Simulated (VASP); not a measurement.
Wanted: the native input for a VASP 6.6.1 run.

- Task: relaxation of cell and atoms
- Functional: PBE
- Potentials or basis: VASP PAW PBE potentials, release 64 (Sn_d, Te)
- Cutoff: 500 eV
- k mesh: 6 × 6 × 6
- Occupations: gaussian, width 0.01 eV
- Spin: no spin polarisation
- Dipole correction: no
- Further INCAR settings: ALGO = Normal; EDIFF = 1e-07; IBRION = 2; EDIFFG = -0.01; NSW = 80; ISIF = 3

The structure of SnTe lies in POSCAR:

```
SnTe
1.0
    0.0000000000      3.1508500000      3.1508500000
    3.1508500000      0.0000000000      3.1508500000
    3.1508500000      3.1508500000      0.0000000000
Sn Te
1 1
Direct
    0.0000000000      0.0000000000      0.0000000000
    0.5000000000      0.5000000000      0.5000000000
```

These files were run (other wordings do the same):

INCAR

```
ALGO     = Normal         # electronic algorithm
EDIFF    = 1E-7           # SCF threshold, eV
EDIFFG   = -0.01          # ionic threshold
ENCUT    = 500            # plane-wave cutoff, eV
GGA      = PE             # functional
GGA_COMPAT= False        
IBRION   = 2              # ionic algorithm
ISIF     = 3              # what is computed and relaxed
ISMEAR   = 0              # smearing method
LASPH    = True           # aspherical terms in the spheres
LCHARG   = False          # write CHGCAR
LREAL    = False          # projectors in reciprocal space
LWAVE    = False          # write WAVECAR
NELM     = 120            # most SCF steps
NELMIN   = 4            
NSW      = 80             # ionic steps
PREC     = Accurate       # precision mode
SIGMA    = 0.01           # smearing width, eV
```

KPOINTS

```
k-points
0
Gamma
  6 6 6
```

Potentials or basis: VASP PAW PBE potentials, release 64 (Sn_d, Te).

Command:

```sh
$ cat potpaw_PBE.64/Sn_d/POTCAR potpaw_PBE.64/Te/POTCAR > POTCAR
$ mpirun -np 1 vasp_std > vasp.out
```

Results of the run:

The relaxed volume is 32.99 Å³/atom. The relaxed cell is a = 4.536 Å, b = 4.536 Å, c = 4.536 Å, α = 60.00°, β = 60.00°, γ = 60.00°. The space group after relaxing (to 0.1 Å) is Fm-3m (No. 225), the energy gained by relaxing is 10.8 meV/atom and the ionic steps are 4. The pressure after relaxing is 0.0 GPa and the band gap on the k mesh is 0.06 eV.

Caveat: semilocal functionals underestimate gaps, and a narrow one can read as zero; spin-orbit coupling is left out, which moves the levels of the heavy elements.

Run time: 41 s on 1 thread of Intel Xeon 8481C, with other jobs on the host, peak memory 0.19 GiB.
